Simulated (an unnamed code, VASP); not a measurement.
# KRu in VASP and in the unnamed code

Contents of INCAR:

```
  ALGO = Normal
  EDIFF = 1E-6
  ENCUT = 520
  GGA = PE
  ISIF = 2
  ISMEAR = 0
  ISPIN = 2
  LASPH = T
  LCHARG = T
  LELF = T
  LMAXMIX = 4
  LORBIT = 11
  LREAL = F
  LVHAR = T
  LWAVE = F
  MAGMOM = 0 2.19
  NBANDS = 22
  NELM = 150
  PREC = Accurate
  SIGMA = 0.1
```

The input KPOINTS:

```
k-points
0
Gamma
  14 14 14
```

POSCAR

```
KRu
1.0
    3.7467178248      0.0000000000      0.0000000000
    0.0000000000      3.7467178248      0.0000000000
    0.0000000000      0.0000000000      3.7467178248
K Ru
1 1
Direct
    0.5000000000      0.5000000000      0.5000000000
    0.0000000000      0.0000000000      0.0000000000
```

Input for the unnamed code:

```yaml
crystal:
  lattice:
    - [3.7467178248, 0.0, 0.0]
    - [0.0, 3.7467178248, 0.0]
    - [0.0, 0.0, 3.7467178248]
  atoms:
    - { symbol: K, position: [0.5, 0.5, 0.5] }
    - { symbol: Ru, position: [0.0, 0.0, 0.0], spin: 2.19 }
basis:
  ecutwfc: 420
kpoints:
  mp_grid: { grid: [14, 14, 14] }
  band_path:
    path:
      - [[0.0, 0.0, 0.0], [0.0, 0.5, 0.0], [0.5, 0.5, 0.0], [0.0, 0.0, 0.0], [0.5, 0.5, 0.5], [0.0, 0.5, 0.0]]
      - [[0.5, 0.5, 0.5], [0.5, 0.5, 0.0]]
    npoints: 14
hamiltonian:
  xc: pbe
scf:
  occupations: { method: gaussian, width: 0.1 }
  n_extra_bands: 6
output:
  forces: true
  stress: true
  eigenvalues: true
  populations: true
  dos: { projected: true, de: 0.02, nscf_kmesh: { grid: [17, 17, 17] } }
  bader: true
magnetization:
  spin_polarized: true
checkpoint:
  read: start.run
  write: ck
  compress: false
  write_wavefunctions: false
  write_every: 100000
```

Alike in both runs: task single point; functional PBE; k mesh 14 × 14 × 14; occupations gaussian, width 0.1 eV; collinear spin.

|  | VASP | unnamed code |
| --- | --- | --- |
| version | VASP 6.6.1 | unnamed code |
| potentials or method | VASP PAW PBE potentials, release 64 (K_sv, Ru_pv) | scalar-relativistic, plane waves, PAW |
| plane-wave cutoff (eV) | 520 | 420 |
| valence electrons in the cell | 23 | 25 |

```csv
,VASP,unnamed code,unnamed code less VASP
gap on the k mesh at the Fermi level (eV),none,none,-
pressure (GPa),0.1,0.0,-0.08
net moment per atom (μB),1.03,1.03,0.000
size of the moment on the site where the two differ most (μB),1.92,1.99,+0.075
```

Site moments also hang on the region over which each program counts them. A gap of «none» marks a metal or a gap that the smearing closes. VASP's potentials hold 23 valence electrons a cell and the unnamed code's 25, so a difference there can come from the potentials and not from the codes. The unnamed code's warnings: stability check not made.

Time and hardware:

- unnamed code: 28 s of wall time on 1 thread of an Arm Neoverse V2, started by `dft run input.yaml --threads 1 --pin off --max-ram 2048MiB --backend cpu --events-out ev --progress --plain --runs-dir out`.

Each run was timed once on a shared host, so it is rough. A time includes anything else that the run computed. The unnamed code was a development build. These times show the scale of the cost.
